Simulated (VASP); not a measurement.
# SiC3 (R3m) in VASP: single point with r2SCAN

Aim: the single point of SiC3 with r2SCAN.

Everything below comes from runs of VASP 6.6.1. Logs are shortened: lines on timing, memory, paths and dates and some standing lists are left out, and cuts for length are marked.

## (1) The cell of the first run

Symmetry: R3m, No. 160, trigonal system. Conventional cell: a = 2.831 Å, b = 2.831 Å, c = 14.010 Å, α = 90.00°, β = 90.00°, γ = 120.00°. Within 2.3 Å of C (site symmetry 3m) lie 3 C at 1.72 Å and 1 Si at 1.89 Å. C (site symmetry 3m) has 1 C at 1.54 Å and 3 Si at 1.79 Å within 2.0 Å. C (site symmetry 3m) has 4 C at 1.54 to 1.72 Å within 2.0 Å. Si (site symmetry 3m) has 4 C at 1.79 to 1.89 Å within 2.4 Å.

## (2) Single point, r2SCAN

File POSCAR:

```
SiC3
1.0
    1.4154339595      0.8172011775      4.6700734293
   -1.4154339595      0.8172011775      4.6700734293
    0.0000000000     -1.6344023551      4.6700734293
C Si
3 1
Direct
    1.0082378924      0.0082378924      0.0082378924
    0.4889604674      0.4889604674      0.4889604674
    0.3791724033      0.3791724033      0.3791724033
    0.8736292368      0.8736292368      0.8736292368
```

File INCAR.step1:

```
SYSTEM = SiC3
PREC     = Accurate       ! precision mode
ENCUT    = 660            ! plane-wave cutoff, eV
ISMEAR   = 0              ! smearing method
SIGMA    = 0.01           ! smearing width, eV
LREAL    = .False.        ! projectors in reciprocal space
LASPH    = .True.         ! aspherical terms in the spheres
NELM     = 120            ! most SCF steps
NBANDS   = 16             ! bands
GGA      = PE             ! functional
ALGO     = Normal         ! electronic algorithm
EDIFF    = 1E-5           ! SCF threshold, eV
LWAVE    = .True.         ! write WAVECAR
LCHARG   = .False.        ! write CHGCAR
GGA_COMPAT= .False.
```

File INCAR.step2:

```
SYSTEM = SiC3
PREC     = Accurate       ! precision mode
ENCUT    = 660            ! plane-wave cutoff, eV
EDIFF    = 1E-6           ! SCF threshold, eV
ISMEAR   = 0              ! smearing method
SIGMA    = 0.01           ! smearing width, eV
LREAL    = .False.        ! projectors in reciprocal space
LASPH    = .True.         ! aspherical terms in the spheres
NELM     = 120            ! most SCF steps
ALGO     = Normal         ! electronic algorithm
ISIF     = 2              ! what is computed and relaxed
LWAVE    = .False.        ! write WAVECAR
LCHARG   = .False.        ! write CHGCAR
METAGGA  = R2SCAN         ! meta-GGA
LMIXTAU  = .True.       
NBANDS   = 16             ! bands
ISTART   = 1            
GGA_COMPAT= .False.
```

File KPOINTS:

```
Automatic mesh
0
Gamma
  8 8 8
  0 0 0
```

Potentials or basis: VASP PAW PBE potentials, release 64 (C, Si).

On the command line:

```sh
cat potpaw_PBE.64/C/POTCAR potpaw_PBE.64/Si/POTCAR > POTCAR
cp INCAR.step1 INCAR
mpirun -np 1 vasp_std > vasp.out
cp INCAR.step2 INCAR
mpirun -np 1 vasp_std > vasp.out
```

OUTCAR:

```text
SYSTEM = SiC3
   PREC = Accurate
   ENCUT = 660
   EDIFF = 1E-6
   ISMEAR = 0
   LREAL = .False.
   LASPH = .True.
   NELM = 120
   ISIF = 2
   METAGGA = R2SCAN
   ISTART = 1

 ion  position               nearest neighbor table
   1  0.008  0.008  0.008-   3 1.72   3 1.72   3 1.72   4 1.89
   2  0.489  0.489  0.489-   3 1.54   4 1.79   4 1.79   4 1.79
   3  0.379  0.379  0.379-   2 1.54   1 1.72   1 1.72   1 1.72
   4  0.874  0.874  0.874-   2 1.79   2 1.79   2 1.79   1 1.89

  LATTYP: Found a trigonal (rhomboedric) cell.
 ALAT       =     4.9478133446
 COS(alpha) =     0.8363249046

  Lattice vectors:

 A1 = (   1.4154339595,   0.8172011775,   4.6700734293)
 A2 = (  -1.4154339595,   0.8172011775,   4.6700734293)
 A3 = (   0.0000000000,  -1.6344023551,   4.6700734293)

Analysis of symmetry for initial positions (statically):
=====================================================================
 Subroutine PRICEL returns:
 Original cell was already a primitive cell.

 Routine SETGRP: Setting up the symmetry group for a
 trigonal (rhombohedral) supercell.

 Subroutine GETGRP returns: Found  6 space group operations
 (whereof  6 operations were pure point group operations)
 out of a pool of 12 trial point group operations.

The static configuration has the point symmetry C_3v.

Analysis of symmetry for dynamics (positions and initial velocities):
=====================================================================
 Subroutine PRICEL returns:
 Original cell was already a primitive cell.

 Routine SETGRP: Setting up the symmetry group for a
 trigonal (rhombohedral) supercell.

 Subroutine GETGRP returns: Found  6 space group operations
 (whereof  6 operations were pure point group operations)
 out of a pool of 12 trial point group operations.

The dynamic configuration has the point symmetry C_3v.

 Subroutine INISYM returns: Found  6 space group operations
 (whereof  6 operations are pure point group operations),
 and found     1 'primitive' translations

----------------------------------------------------------------------------------------

                                     Primitive cell

  volume of cell :      32.4111

  direct lattice vectors                    reciprocal lattice vectors
     1.415433960  0.817201177  4.670073429     0.353248554  0.203948148  0.071376465
    -1.415433960  0.817201177  4.670073429    -0.353248554  0.203948148  0.071376465
     0.000000000 -1.634402355  4.670073429     0.000000000 -0.407896296  0.071376465

  length of vectors
     4.947813345  4.947813345  4.947813345     0.414094178  0.414094178  0.414094178

  position of ions in fractional coordinates (direct lattice)
     0.008237892  0.008237892  0.008237892
     0.488960467  0.488960467  0.488960467
     0.379172403  0.379172403  0.379172403
     0.873629237  0.873629237  0.873629237

  ion indices of the primitive-cell ions
   primitive index   ion index
                 1           1
                 2           2
                 3           3
                 4           4

----------------------------------------------------------------------------------------

 KPOINTS: Automatic mesh

Automatic generation of k-mesh.
 Grid dimensions read from file:
 generate k-points for:    8    8    8

 Generating k-lattice:

  Cartesian coordinates                     Fractional coordinates (reciprocal lattice)
     0.044156069  0.025493518  0.008922058     0.125000000  0.000000000  0.000000000
    -0.044156069  0.025493518  0.008922058     0.000000000  0.125000000  0.000000000
     0.000000000 -0.050987037  0.008922058    -0.000000000 -0.000000000  0.125000000

  Length of vectors
     0.051761772  0.051761772  0.051761772

  Shift w.r.t. Gamma in fractional coordinates (k-lattice)
     0.000000000  0.000000000  0.000000000

 Subroutine IBZKPT returns following result:
 ===========================================

 Found     65 irreducible k-points:

 Following reciprocal coordinates:
            Coordinates               Weight
  0.000000  0.000000  0.000000      1.000000
  0.125000 -0.000000  0.000000      6.000000
  0.250000 -0.000000  0.000000      6.000000
  0.375000 -0.000000  0.000000      6.000000
  0.500000 -0.000000  0.000000      3.000000
  0.125000  0.125000  0.000000      6.000000
[... 16 lines left out ...]
  0.250000  0.125000  0.125000      6.000000
  0.375000  0.125000  0.125000      6.000000
 [... further k-points ...]
   k-points           NKPTS =     65   k-points in BZ     NKDIM =     65   number of bands    NBANDS=     16
   number of dos      NEDOS =    301   number of ions     NIONS =      4
   total plane-waves  NPLWV =  74088
   dimension x,y,z NGX =    42 NGY =   42 NGZ =   42
   dimension x,y,z NGXF=    84 NGYF=   84 NGZF=   84
   ions per type =               3   1
   NGX,Y,Z   is equivalent  to a cutoff of  14.11, 14.11, 14.11 a.u.
   NGXF,Y,Z  is equivalent  to a cutoff of  28.22, 28.22, 28.22 a.u.
 SYSTEM =  SiC3
   PREC   = accura    normal or accurate (medium, high low for compatibility)
   ISTART =      1    job   : 0-new  1-cont  2-samecut
   ICHARG =      0    charge: 1-file 2-atom 10-const
   ISPIN  =      1    spin polarized calculation?
   LNONCOLLINEAR =      F non collinear calculations
   LSORBIT =      F    spin-orbit coupling
   LASPH  =      T    aspherical Exc in radial PAW
   ENCUT  =  660.0 eV  48.51 Ry    6.96 a.u.  10.36 10.36 10.36*2*pi/ulx,y,z
   NELM   =    120;   NELMIN=  2; NELMDL=  0     # of ELM steps
   EDIFF  = 0.1E-05   stopping-criterion for ELM
   LREAL  =      F    real-space projection
   EDIFFG = 0.1E-04   stopping-criterion for IOM
   NSW    =      0    number of steps for IOM
   IBRION =     -1    ionic relax: 0-MD 1-quasi-New 2-CG
   NFREE  =      0    steps in history (QN), initial steepest desc. (CG)
   ISIF   =      2    stress and relaxation
   ISYM   =      2    0-nonsym 1-usesym 2-fastsym
   POTIM  = 0.5000    time-step for ionic-motion
   TEBEG  =    0.0;   TEEND  =   0.0 temperature during run
   PSTRESS=    0.0 pullay stress
   NELECT =      16.0000    total number of electrons
   NUPDOWN=      -1.0000    fix difference up-down
   EMIN   =  10.00;   EMAX   =-10.00  energy-range for DOS
   EFERMI =   0.00;   METHOD = LEGACY
   ISMEAR =     0;   SIGMA  =   0.01  broadening in eV -4-tet -1-fermi 0-gaus
   EFERMI_NEDOS =   21; number of points for ismear=-14 and -15
   IALGO  =     38    algorithm
   IMIX   =      4    mixing-type and parameters
     AMIX     =   0.40;   BMIX     =  1.00
     AMIX_MAG =   1.60;   BMIX_MAG =  1.00
  volume/ion in A,a.u.               =       8.10        54.68
  Fermi-wavevector in a.u.,A,eV,Ry     =   1.293849  2.445020 22.776773  1.674046
  Thomas-Fermi vector in A             =   2.425469
   LORBIT       =      0    0 simple, 1 ext, 2 COOP (PROOUT), +10 PAW based schemes
   METAGGA = R2SCAN    functional components
   LHFCALC =     F    Hartree Fock is set to
   AEXX    =    0.0000 exact exchange contribution
   IVDW    =     0    specifies the selected vdW correction
   LEPSILON=     F    determine dielectric tensor
   LRPA    =     F    only Hartree local field effects (RPA)
 non-spin polarized calculation
 Gauss-broadening in eV      SIGMA  =   0.01
  energy-cutoff  :      660.00
  volume of cell :       32.41
 maximum number of plane-waves:      1264
 NGX is ok and might be reduce to    42

 number of electron      16.0000000 magnetization

 Free energy of the ion-electron system (eV)
  ---------------------------------------------------
  ext. energy  EPLUGINS =         0.00000000
  ---------------------------------------------------
  free energy    TOTEN  =       -36.70780440 eV

  energy without entropy =      -36.70780440  energy(sigma->0) =      -36.70780440

 E-fermi :   9.1974     XC(G=0): -12.7496

 val. band max:        9.0726920691   @ k =   0.0000   0.0000   0.0000
 cond. band min:      10.9772910006   @ k =   0.5000   0.5000   0.0000
 fundamental gap:      1.9045989315
 Fermi energy:         9.1973948696

 k-point     1 :       0.0000    0.0000    0.0000
  band No.  band energies     occupation
      1     -10.4024      2.00000
      2      -5.5169      2.00000
      3      -2.7195      2.00000
      4       6.1408      2.00000
      5       6.1408      2.00000
      6       8.0701      2.00000
[... 8 lines left out ...]
     15      18.2574      0.00000
     16      23.1242      0.00000

 k-point     2 :       0.1250   -0.0000    0.0000
  band No.  band energies     occupation
      1     -10.0768      2.00000
      2      -5.2865      2.00000
      3      -2.3780      2.00000
      4       4.6257      2.00000
      5       5.7096      2.00000
      6       7.4278      2.00000
[... 8 lines left out ...]
     15      19.1335      0.00000
     16      23.5359      0.00000

 k-point     3 :       0.2500   -0.0000    0.0000
  band No.  band energies     occupation
      1      -9.1210      2.00000
      2      -4.6280      2.00000
      3      -1.5180      2.00000
      4       1.9707      2.00000
      5       4.8432      2.00000
      6       4.8630      2.00000
[... 8 lines left out ...]
     15      20.7441      0.00000
     16      22.3382      0.00000

 k-point     4 :       0.3750   -0.0000    0.0000
  band No.  band energies     occupation
      1      -7.6343      2.00000
      2      -3.9520      2.00000
      3      -1.4565      2.00000
      4       1.0522      2.00000
      5       2.2484      2.00000
      6       4.1845      2.00000
[... 8 lines left out ...]
     15      21.1945      0.00000
     16      22.2175      0.00000

 k-point     5 :       0.5000   -0.0000    0.0000
  band No.  band energies     occupation
      1      -6.3704      2.00000
      2      -4.5096      2.00000
      3      -1.4156      2.00000
      4       0.6460      2.00000
      5       2.2109      2.00000
      6       3.7933      2.00000
[... 8 lines left out ...]
     15      21.0604      0.00000
     16      22.4934      0.00000

 k-point     6 :       0.1250    0.1250    0.0000
  band No.  band energies     occupation
      1     -10.0521      2.00000
      2      -5.4530      2.00000
      3      -2.1661      2.00000
      4       4.7127      2.00000
      5       5.6243      2.00000
      6       7.1245      2.00000
[... 8 lines left out ...]
     15      19.2345      0.00000
     16      23.1994      0.00000
[... 267 lines left out ...]
 k-point    21 :       0.5000    0.5000    0.0000
  band No.  band energies     occupation
      1      -6.3604      2.00000
      2      -3.5373      2.00000
      3      -2.6998      2.00000
      4      -0.9521      2.00000
      5       3.4490      2.00000
      6       3.5790      2.00000
[... 8 lines left out ...]
     15      23.4900      0.00000
     16      24.1982      0.00000

 k-point    22 :       0.1250    0.1250    0.1250
  band No.  band energies     occupation
      1     -10.3269      2.00000
      2      -5.9934      2.00000
      3      -2.0924      2.00000
      4       6.1536      2.00000
      5       6.1536      2.00000
      6       7.5548      2.00000
[... 8 lines left out ...]
     15      18.3414      0.00000
     16      23.1835      0.00000

 k-point    23 :       0.2500    0.1250    0.1250
  band No.  band energies     occupation
      1      -9.9539      2.00000
      2      -5.9666      2.00000
      3      -1.4561      2.00000
      4       4.5621      2.00000
      5       5.7870      2.00000
      6       6.9795      2.00000
[... 8 lines left out ...]
     15      19.1936      0.00000
     16      22.8043      0.00000

 k-point    24 :       0.3750    0.1250    0.1250
  band No.  band energies     occupation
      1      -8.9587      2.00000
      2      -5.3851      2.00000
      3      -0.5354      2.00000
      4       1.9548      2.00000
      5       4.9125      2.00000
      6       5.1656      2.00000
[... 8 lines left out ...]
     15      20.6350      0.00000
     16      21.7918      0.00000

 [... further k-points ...]

------------------------ aborting loop because EDIFF is reached ----------------------------------------

  FORCE on cell =-STRESS in cart. coord.  units (eV):
  Direction    XX          YY          ZZ          XY          YZ          ZX
  --------------------------------------------------------------------------------------
  -------------------------------------------------------------------------------------
  Total       -0.0525208     -0.0525208     -0.1067805      0.0000000      0.0000000      0.0000000
  in kB       -2.5962586     -2.5962586     -5.2784811      0.0000000      0.0000000      0.0000000
  external PRESSURE =      -3.4903328 kB  Pullay stress =       0.0000000 kB

 VOLUME and BASIS-vectors are now :
 -----------------------------------------------------------------------------
  energy-cutoff  :      660.00
  volume of cell :       32.41
      direct lattice vectors                 reciprocal lattice vectors
     1.415433960  0.817201177  4.670073429     0.353248554  0.203948148  0.071376465
    -1.415433960  0.817201177  4.670073429    -0.353248554  0.203948148  0.071376465
     0.000000000 -1.634402355  4.670073429     0.000000000 -0.407896296  0.071376465

 POSITION                                       TOTAL-FORCE (eV/Angst)
 -----------------------------------------------------------------------------------
      0.00000     -0.00000      0.11541         0.000000      0.000000     -0.033058
      0.00000     -0.00000      6.85044         0.000000     -0.000000      0.073175
      0.00000     -0.00000      5.31229         0.000000      0.000000     -0.010999
      0.00000     -0.00000     12.23974         0.000000      0.000000     -0.029118
 -----------------------------------------------------------------------------------
    total drift:                                0.000000     -0.000000     -0.000150

  FREE ENERGIE OF THE ION-ELECTRON SYSTEM (eV)
  ---------------------------------------------------
  free  energy   TOTEN  =       -36.7078044033 eV

  energy  without entropy=      -36.7078044033  energy(sigma->0) =      -36.70780440
```

It took 5.8 min on 1 thread of Intel Xeon (Emerald Rapids), shared host; peak memory 0.3 GiB.

Results:

```yaml
Free_energy: -36.7078 eV
Pressure: -0.3 GPa
Largest_force: 0.073 eV/Å
Band_gap_on_the_k_mesh: 1.90 eV (least direct gap 3.60 eV)
```

Forces on the atoms (eV/Å):
```
C    0.000  0.000 -0.033
C    0.000  0.000  0.073
C    0.000  0.000 -0.011
Si   0.000  0.000 -0.029
```

Levels at points of the mesh, in eV from the valence-band top:
```tsv
k point	band 5	band 6	band 7	band 8	band 9	band 10	band 11	band 12
(0.00, 0.00, 0.00)	-2.93	-1.00	0.00	0.00	4.06	5.06	5.06	5.28
(0.50, 0.00, 0.00)	-6.86	-5.28	-5.14	-2.57	3.53	4.54	6.83	9.48
(0.50, 0.50, 0.00)	-5.62	-5.49	-2.48	-1.71	1.90	2.89	6.89	6.99
(0.50, 0.50, 0.50)	-2.84	-2.84	-0.37	-0.37	4.13	5.68	5.68	6.06
```

Caveat: the PAW data sets were made with another functional, which shifts forces and pressure a little.
